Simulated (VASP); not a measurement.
Here is a VASP 6.6.1 calculation.

File INCAR:

```
PREC     = Accurate       # precision mode
ENCUT    = 600            # plane-wave cutoff, eV
EDIFF    = 1E-6           # SCF threshold, eV
ISMEAR   = 0              # smearing method
SIGMA    = 0.02           # smearing width, eV
LREAL    = F              # projectors in reciprocal space
LASPH    = T              # aspherical terms in the spheres
NELM     = 120            # most SCF steps
ALGO     = Normal         # electronic algorithm
ISIF     = 2              # what is computed and relaxed
LWAVE    = F              # write WAVECAR
LCHARG   = T              # write CHGCAR
GGA      = PE             # functional
LELF     = T              # ELF
LVHAR    = T            
NBANDS   = 25             # bands
GGA_COMPAT= F
```

The input KPOINTS:

```
regular mesh
0
Gamma
  6 6 6
```

POSCAR

```
Na3SF
1.0
    4.5964926830      0.0000000000      0.0000000000
    0.0000000000      4.5964926830      0.0000000000
    0.0000000000      0.0000000000      4.5964926830
Na S F
3 1 1
Direct
    0.0000000000      0.5000000000      0.5000000000
    0.5000000000      0.5000000000      0.0000000000
    0.5000000000      0.0000000000      0.5000000000
    0.0000000000      0.0000000000      0.0000000000
    0.5000000000      0.5000000000      0.5000000000
```

Potentials or basis: VASP PAW PBE potentials, release 64 (Na_pv, S, F).

Command:

```console
$ cat potpaw_PBE.64/Na_pv/POTCAR potpaw_PBE.64/S/POTCAR potpaw_PBE.64/F/POTCAR > POTCAR
$ mpirun -np 1 vasp_std > vasp.out
```

Q: Estimate the pressure.

A: -2.8 GPa.

Q: What does it give for the band gap on the k mesh?

A: 1.93 eV (least direct gap 2.07 eV).

A k mesh can miss the band edges.

The PBE single point behind this (5 atoms in its input) took 92 s on one MPI rank of Intel Xeon (Emerald Rapids). The host was shared with other jobs.
